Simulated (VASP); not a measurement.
# Ga36HN36F in VASP: single point with PBE+D3(BJ)

Aim: the single point of Ga36HN36F with PBE+D3(BJ).

All numbers are computed with VASP 6.6.1; they aren't measurements. Logs are shortened: lines on timing, memory, paths and dates and some standing lists are left out, and cuts for length are marked.

**1. The cell of the first run**

The cell holds a slab with vacuum, 74 atoms: a = 9.567 Å, b = 10.370 Å, c = 21.944 Å, α = 90.00°, β = 90.00°, γ = 90.00°.

**2. Single point, PBE+D3(BJ)**

Input file INCAR:

```
SYSTEM = Ga36HN36F
PREC = Accurate
ENCUT = 520
EDIFF = 1E-6
ISMEAR = 0
SIGMA = 0.03
LREAL = Auto
LASPH = .True.
NELM = 120
ALGO = Normal
ISIF = 2
LWAVE = .False.
LCHARG = .False.
GGA = PE
IVDW = 12
NBANDS = 371
GGA_COMPAT = .False.
NELMDL = -8
```

Input file KPOINTS:

```
Automatic mesh
0
Gamma
  1 1 1
  0 0 0
```

Input file POSCAR:

```
Ga36HN36F
1.0
    9.5670000000      0.0000000000      0.0000000000
    0.0000000000     10.3700000000      0.0000000000
    0.0000000000      0.0000000000     21.9440950296
Ga N F H
36 36 1 1
Direct
    0.1666666700      0.0000000000      0.1139258600
    0.0000000000      0.2500000000      0.1558772400
   -0.0002867359      0.0057059344      0.2414652678
    0.1664020234      0.2580768773      0.2809492924
    0.1623108120      0.0038985084      0.3680328006
    0.0000663631      0.2712934480      0.3971569040
    0.1666666700      0.5000000000      0.1139258600
    0.0000000000      0.7500000000      0.1558772400
   -0.0002032800      0.5070401577      0.2414184058
    0.1682691591      0.7553693129      0.2826553039
    0.1659049662      0.5064078805      0.3709347526
    0.0012714967      0.7698694740      0.3979448665
    0.5000000000      0.0000000000      0.1139258600
    0.3333333300      0.2500000000      0.1558772400
    0.3333360803      0.0067189236      0.2407783126
    0.5002793784      0.2580742619      0.2809409211
    0.5043751161      0.0038888102      0.3680376282
    0.3333653170      0.2725612981      0.3957380697
    0.5000000000      0.5000000000      0.1139258600
    0.3333333300      0.7500000000      0.1558772400
    0.3333401526      0.5065962752      0.2414495254
    0.4984118534      0.7553823366      0.2826481702
    0.5007829442      0.5064329884      0.3709263907
    0.3333483632      0.7542684140      0.4112632169
    0.8333333300      0.0000000000      0.1139258600
    0.6666666700      0.2500000000      0.1558772400
    0.6669630401      0.0057067339      0.2414619392
    0.8333342455      0.2571440643      0.2813145906
    0.8333205932      0.0037783894      0.3717790561
    0.6665910422      0.2713384714      0.3971657566
    0.8333333300      0.5000000000      0.1139258600
    0.6666666700      0.7500000000      0.1558772400
    0.6668800525      0.5070430418      0.2414161072
    0.8333395422      0.7566700216      0.2816165528
    0.8333407743      0.5045892134      0.3711273229
    0.6654395810      0.7698151660      0.3979444613
    0.1666666700      0.1885000000      0.1139258600
    0.0000000000      0.4385000000      0.1558772400
    0.0000261348      0.1928650804      0.2427214391
    0.1663551968      0.4451096162      0.2818903899
    0.1667075138      0.1910744021      0.3684708392
    0.0000655641      0.4452044277      0.4080273771
    0.1666666700      0.6885000000      0.1139258600
    0.0000000000      0.9385000000      0.1558772400
    0.0004902281      0.6941178021      0.2428914911
    0.1678408482      0.9439724992      0.2820545543
    0.1683095485      0.6940645148      0.3685913253
    0.0008537306      0.9449917339      0.4087763330
    0.5000000000      0.1885000000      0.1139258600
    0.3333333300      0.4385000000      0.1558772400
    0.3333352998      0.1935538694      0.2427100942
    0.5003279754      0.4451076793      0.2818900290
    0.4999988644      0.1910670276      0.3684599414
    0.3333520386      0.4455742334      0.4064477683
    0.5000000000      0.6885000000      0.1139258600
    0.3333333300      0.9385000000      0.1558772400
    0.3333393525      0.6934284127      0.2423706750
    0.4988369781      0.9439857439      0.2820511181
    0.4983792185      0.6940867372      0.3685743324
    0.3333372532      0.9430499687      0.4064975215
    0.8333333300      0.1885000000      0.1139258600
    0.6666666700      0.4385000000      0.1558772400
    0.6666531424      0.1928631426      0.2427154826
    0.8333338143      0.4447035367      0.2820365777
    0.8333161142      0.1915298487      0.3687619986
    0.6666110967      0.4452480149      0.4080460523
    0.8333333300      0.6885000000      0.1139258600
    0.6666666700      0.9385000000      0.1558772400
    0.6661892743      0.6941211610      0.2428889655
    0.8333353645      0.9445171593      0.2826050543
    0.8333655174      0.6924153127      0.3691812717
    0.6658174175      0.9449383019      0.4087747038
    0.3335252846      0.7221494763      0.4915965992
    0.3333467494      0.9714375137      0.4512744260
```

Potentials or basis: VASP PAW PBE potentials, release 64 (Ga_d, N, F, H).

The run is started by

```
cat potpaw_PBE.64/Ga_d/POTCAR potpaw_PBE.64/N/POTCAR potpaw_PBE.64/F/POTCAR potpaw_PBE.64/H/POTCAR > POTCAR
mpirun -np 1 vasp_gam > vasp.out
```

OUTCAR:

```text
SYSTEM = Ga36HN36F
   PREC = Accurate
   ENCUT = 520
   EDIFF = 1E-6
   ISMEAR = 0
   LREAL = Auto
   LASPH = .True.
   NELM = 120
   ISIF = 2
   GGA = PE
   IVDW = 12
   NELMDL = -8
 IVDW          = 12

 ion  position               nearest neighbor table
   1  0.167  0.000  0.114-  56 1.95  44 1.95  37 1.95
   2  0.000  0.250  0.156-  37 1.95  61 1.95  38 1.95  39 2.00
   3  1.000  0.006  0.241-  70 1.94  39 1.94  46 1.95  44 2.00
   4  0.166  0.258  0.281-  39 1.92  51 1.92  40 1.94  41 2.04
   5  0.162  0.004  0.368-  48 1.89  41 1.94  60 1.95  46 1.99
   6  0.000  0.271  0.397-  42 1.82  65 1.90  41 1.91
   7  0.167  0.500  0.114-  50 1.95  38 1.95  43 1.95
   8  0.000  0.750  0.156-  43 1.95  67 1.95  44 1.95  45 2.00
   9  1.000  0.507  0.241-  40 1.93  64 1.94  45 1.94  38 2.01
  10  0.168  0.755  0.283-  57 1.92  45 1.93  46 1.96  47 1.99
  11  0.166  0.506  0.371-  54 1.89  42 1.89  47 1.95  40 2.05
  12  0.001  0.770  0.398-  48 1.83  47 1.89  71 1.90
  13  0.500  0.000  0.114-  56 1.95  68 1.95  49 1.95
  14  0.333  0.250  0.156-  37 1.95  49 1.95  50 1.95  51 1.99
  15  0.333  0.007  0.241-  58 1.94  46 1.94  51 1.94  56 1.99
  16  0.500  0.258  0.281-  63 1.92  51 1.92  52 1.94  53 2.04
  17  0.504  0.004  0.368-  72 1.89  53 1.94  60 1.95  58 1.99
[... 40 lines left out ...]
  58  0.499  0.944  0.282-  15 1.94  27 1.95  22 1.96  17 1.99
  59  0.498  0.694  0.369-  36 1.89  24 1.94  23 1.95  22 1.99
  60  0.333  0.943  0.406-  74 1.03   5 1.95  17 1.95  24 1.96
  61  0.833  0.188  0.114-  26 1.95   2 1.95  25 1.95
  62  0.667  0.438  0.156-  31 1.95  19 1.95  26 1.95  33 2.01
  63  0.667  0.193  0.243-  16 1.92  28 1.92  27 1.94  26 2.00
  64  0.833  0.445  0.282-  33 1.94   9 1.94  28 1.95  35 2.05
  65  0.833  0.192  0.369-   6 1.90  30 1.90  29 1.95  28 2.04
  66  0.667  0.445  0.408-  30 1.82  35 1.89  23 1.89
  67  0.833  0.688  0.114-  32 1.95   8 1.95  31 1.95
  68  0.667  0.938  0.156-  25 1.95  13 1.95  32 1.95  27 2.00
  69  0.666  0.694  0.243-  34 1.92  22 1.93  33 1.94  32 2.00
  70  0.833  0.945  0.283-  27 1.94   3 1.94  34 1.95  29 2.05
  71  0.833  0.692  0.369-  36 1.90  12 1.90  35 1.95  34 2.03
  72  0.666  0.945  0.409-  36 1.83  17 1.89  29 1.90
  73  0.334  0.722  0.492-  24 1.79
  74  0.333  0.971  0.451-  60 1.03

  LATTYP: Found a simple orthorhombic cell.
 ALAT       =     9.5670000000
 B/A-ratio  =     1.0839343577
 C/A-ratio  =     2.2937279220

  Lattice vectors:

 A1 = (   9.5670000000,   0.0000000000,   0.0000000000)
 A2 = (   0.0000000000,  10.3700000000,   0.0000000000)
 A3 = (   0.0000000000,   0.0000000000,  21.9440950296)

Analysis of symmetry for initial positions (statically):
=====================================================================
 Subroutine PRICEL returns:
 Original cell was already a primitive cell.

 Routine SETGRP: Setting up the symmetry group for a
 simple orthorhombic supercell.

 Subroutine GETGRP returns: Found  1 space group operations
 (whereof  1 operations were pure point group operations)
 out of a pool of  8 trial point group operations.

The static configuration has the point symmetry C_1 .

Analysis of symmetry for dynamics (positions and initial velocities):
=====================================================================
 Subroutine PRICEL returns:
 Original cell was already a primitive cell.

 Routine SETGRP: Setting up the symmetry group for a
 simple orthorhombic supercell.

 Subroutine GETGRP returns: Found  1 space group operations
 (whereof  1 operations were pure point group operations)
 out of a pool of  8 trial point group operations.

The dynamic configuration has the point symmetry C_1 .

 Subroutine INISYM returns: Found  1 space group operations
 (whereof  1 operations are pure point group operations),
 and found     1 'primitive' translations

----------------------------------------------------------------------------------------

[... 179 lines left out ...]

  Length of vectors
     0.104525975  0.096432015  0.045570346

  Shift w.r.t. Gamma in fractional coordinates (k-lattice)
     0.000000000  0.000000000  0.000000000

 Subroutine IBZKPT returns following result:
 ===========================================

 Found      1 irreducible k-points:

 Following reciprocal coordinates:
            Coordinates               Weight
  0.000000  0.000000  0.000000      1.000000
   k-points           NKPTS =      1   k-points in BZ     NKDIM =      1   number of bands    NBANDS=    371
   number of dos      NEDOS =    301   number of ions     NIONS =     74
   total plane-waves  NPLWV = 967680
   dimension x,y,z NGX =    72 NGY =   80 NGZ =  168
   dimension x,y,z NGXF=   144 NGYF=  160 NGZF=  336
   ions per type =              36  36   1   1
   NGX,Y,Z   is equivalent  to a cutoff of  12.51, 12.83, 12.73 a.u.
   NGXF,Y,Z  is equivalent  to a cutoff of  25.02, 25.65, 25.45 a.u.
 SYSTEM =  Ga36HN36F
   PREC   = accura    normal or accurate (medium, high low for compatibility)
   ISTART =      0    job   : 0-new  1-cont  2-samecut
   ICHARG =      2    charge: 1-file 2-atom 10-const
   ISPIN  =      1    spin polarized calculation?
   LNONCOLLINEAR =      F non collinear calculations
   LSORBIT =      F    spin-orbit coupling
   LASPH  =      T    aspherical Exc in radial PAW
   ENCUT  =  520.0 eV  38.22 Ry    6.18 a.u.  17.79 19.28 40.80*2*pi/ulx,y,z
   NELM   =    120;   NELMIN=  2; NELMDL= -8     # of ELM steps
   EDIFF  = 0.1E-05   stopping-criterion for ELM
   LREAL  =      T    real-space projection
   EDIFFG = 0.1E-04   stopping-criterion for IOM
   NSW    =      0    number of steps for IOM
   IBRION =     -1    ionic relax: 0-MD 1-quasi-New 2-CG
   NFREE  =      0    steps in history (QN), initial steepest desc. (CG)
   ISIF   =      2    stress and relaxation
   ISYM   =      2    0-nonsym 1-usesym 2-fastsym
   POTIM  = 0.5000    time-step for ionic-motion
   TEBEG  =    0.0;   TEEND  =   0.0 temperature during run
   PSTRESS=    0.0 pullay stress
   NELECT =     656.0000    total number of electrons
   NUPDOWN=      -1.0000    fix difference up-down
   EMIN   =  10.00;   EMAX   =-10.00  energy-range for DOS
   EFERMI =   0.00;   METHOD = LEGACY
   ISMEAR =     0;   SIGMA  =   0.03  broadening in eV -4-tet -1-fermi 0-gaus
   EFERMI_NEDOS =   21; number of points for ismear=-14 and -15
   IALGO  =     38    algorithm
   IMIX   =      4    mixing-type and parameters
     AMIX     =   0.40;   BMIX     =  1.00
     AMIX_MAG =   1.60;   BMIX_MAG =  1.00
  volume/ion in A,a.u.               =      29.42       198.53
  Fermi-wavevector in a.u.,A,eV,Ry     =   1.097536  2.074042 16.389373  1.204585
  Thomas-Fermi vector in A             =   2.233898
   LORBIT       =      0    0 simple, 1 ext, 2 COOP (PROOUT), +10 PAW based schemes
   GGA     = PE    functional components
   LHFCALC =     F    Hartree Fock is set to
   AEXX    =    0.0000 exact exchange contribution
   IVDW    =    12    specifies the selected vdW correction
   LEPSILON=     F    determine dielectric tensor
   LRPA    =     F    only Hartree local field effects (RPA)
 non-spin polarized calculation
 Gauss-broadening in eV      SIGMA  =   0.03
  energy-cutoff  :      520.00
  volume of cell :     2177.07
 maximum number of plane-waves:     29305
 NGX is ok and might be reduce to    70
   NGX = 35   NGY = 39   NGZ = 81

 number of electron     655.9999941 magnetization

 Free energy of the ion-electron system (eV)
  ---------------------------------------------------
  ext. energy  EPLUGINS =         0.00000000
  ---------------------------------------------------
  free energy    TOTEN  =      -423.60891620 eV

  energy without entropy =     -423.60891620  energy(sigma->0) =     -423.60891620

 E-fermi :  -0.8677     XC(G=0):  -5.1634

 val. band max:       -1.0827483483   @ k =   0.0000   0.0000   0.0000
 cond. band min:      -0.3769068114   @ k =   0.0000   0.0000   0.0000
 fundamental gap:      0.7058415369
 Fermi energy:        -0.8676720584

 k-point     1 :       0.0000    0.0000    0.0000
  band No.  band energies     occupation
      1     -23.1115      2.00000
      2     -17.5202      2.00000
      3     -17.2265      2.00000
      4     -17.1585      2.00000
      5     -17.0646      2.00000
      6     -17.0631      2.00000
[... 332 lines left out ...]
    339       1.9111      0.00000
    340       2.5428      0.00000
 [bands above 340 left out]

------------------------ aborting loop because EDIFF is reached ----------------------------------------

 Edisp (eV)  -13.74060

 E8    (eV) :    -5.7329

  FORCE on cell =-STRESS in cart. coord.  units (eV):
  Direction    XX          YY          ZZ          XY          YZ          ZX
  --------------------------------------------------------------------------------------
  -------------------------------------------------------------------------------------
  Total      23.83747    -3.33479   -10.77184    -0.00027    -7.19253    -0.00738
  in kB      17.54279    -2.45418    -7.92735    -0.00020    -5.29322    -0.00543
  external pressure =        2.39 kB  Pullay stress =        0.00 kB

 VOLUME and BASIS-vectors are now :
 -----------------------------------------------------------------------------
  energy-cutoff  :      520.00
  volume of cell :     2177.07
      direct lattice vectors                 reciprocal lattice vectors
     9.567000000  0.000000000  0.000000000     0.104525975  0.000000000  0.000000000
     0.000000000 10.370000000  0.000000000     0.000000000  0.096432015  0.000000000
     0.000000000  0.000000000 21.944095030     0.000000000  0.000000000  0.045570346

 POSITION                                       TOTAL-FORCE (eV/Angst)
 -----------------------------------------------------------------------------------
      1.59450      0.00000      2.50000        -0.015664      1.919360      1.522957
      0.00000      2.59250      3.42058        -0.002603     -0.960564     -1.240724
      9.56426      0.05917      5.29874        -0.000132      0.005671      0.001757
      1.59197      2.67626      6.16518        -0.000719      0.007856     -0.015171
      1.55283      0.04043      8.07615        -0.011654     -0.003999      0.010671
      0.00063      2.81331      8.71525        -0.001711      0.030097      0.010188
[... 66 lines left out ...]
      3.19084      7.48869     10.78764         0.000456     -0.019918      0.134844
      3.18913     10.07381      9.90281        -0.000227      0.001729      0.006837
 -----------------------------------------------------------------------------------
    total drift:                                0.000536     -0.010268     -0.001264

  FREE ENERGIE OF THE ION-ELECTRON SYSTEM (eV)
  ---------------------------------------------------
  free  energy   TOTEN  =      -437.3495208241 eV

  energy  without entropy=     -437.3495208241  energy(sigma->0) =     -437.34952082
```

It took 55 min on 1 thread of Intel Xeon 8259CL, shared host; peak memory 1.8 GiB.

What came out:

* Free energy: -437.3495 eV
* Largest force: 2.475 eV/Å
* Band gap on the k mesh: 0.71 eV
* Dispersion energy per atom: -0.186 eV

Forces in eV/Å, atoms in the order of the input:
```
Ga  -0.016  1.919  1.523
Ga  -0.003 -0.961 -1.241
Ga   0.000  0.006  0.002
Ga  -0.001  0.008 -0.015
Ga  -0.012 -0.004  0.011
Ga  -0.002  0.030  0.010
Ga   0.003  1.918  1.522
Ga   0.021 -1.011 -1.170
Ga   0.001  0.001  0.004
Ga   0.001  0.000 -0.010
Ga   0.000 -0.008  0.026
Ga   0.002  0.018  0.005
Ga   0.016  1.919  1.523
Ga   0.000 -0.925 -1.279
Ga   0.000  0.000  0.000
Ga   0.001  0.008 -0.015
Ga   0.012 -0.005  0.010
Ga  -0.002  0.036  0.009
Ga  -0.003  1.918  1.522
Ga   0.000 -1.023 -1.204
Ga   0.000  0.002  0.004
Ga   0.000  0.000 -0.009
Ga  -0.001 -0.008  0.026
Ga   0.001  0.018 -0.129
Ga   0.000  1.924  1.557
Ga   0.003 -0.960 -1.241
Ga   0.000  0.006  0.002
Ga   0.000  0.004 -0.013
Ga   0.001 -0.003  0.021
Ga   0.004  0.029  0.009
Ga   0.000  1.908  1.507
Ga  -0.020 -1.010 -1.170
Ga   0.000  0.001  0.004
Ga   0.000  0.005 -0.011
Ga   0.001 -0.007  0.025
Ga  -0.004  0.021  0.005
N    0.004 -0.638  0.431
N   -0.006 -0.320 -0.762
N    0.001  0.001  0.010
N    0.000 -0.002 -0.008
N    0.003 -0.010  0.013
N    0.001 -0.021 -0.015
N   -0.009 -0.605  0.421
N    0.005 -0.307 -0.728
N   -0.001  0.001  0.009
N    0.004  0.000 -0.004
N   -0.004 -0.002  0.008
N    0.004 -0.017 -0.012
N   -0.004 -0.638  0.431
N    0.000 -0.331 -0.774
N    0.000 -0.001  0.011
N    0.000 -0.002 -0.008
N   -0.003 -0.009  0.014
N    0.000 -0.028 -0.018
N    0.009 -0.605  0.421
N    0.000 -0.309 -0.782
N    0.000  0.002  0.010
N   -0.004 -0.001 -0.003
N    0.004 -0.004  0.008
N    0.000  0.011 -0.001
N    0.000 -0.644  0.421
N    0.006 -0.320 -0.762
N   -0.001  0.001  0.011
N    0.000 -0.001 -0.008
N    0.000 -0.008  0.010
N   -0.001 -0.021 -0.016
N    0.000 -0.599  0.437
N   -0.005 -0.307 -0.728
N    0.001  0.001  0.009
N    0.000 -0.001 -0.007
N   -0.001 -0.004  0.011
N   -0.004 -0.016 -0.012
F    0.000 -0.020  0.135
H    0.000  0.002  0.007
```

Levels at points of the mesh, in eV from the valence-band top:
```tsv
k point	band 324	band 325	band 326	band 327	band 328	band 329	band 330	band 331	band 332	band 333
(0.00, 0.00, 0.00)	-0.35	-0.26	-0.25	-0.25	0.00	0.71	1.46	1.79	1.79	1.86
```

Caveat: the k points lie up to 0.66 Å⁻¹ apart; there is no dipole correction, which matters where the two faces differ; semilocal functionals underestimate gaps, and a narrow one can read as zero.
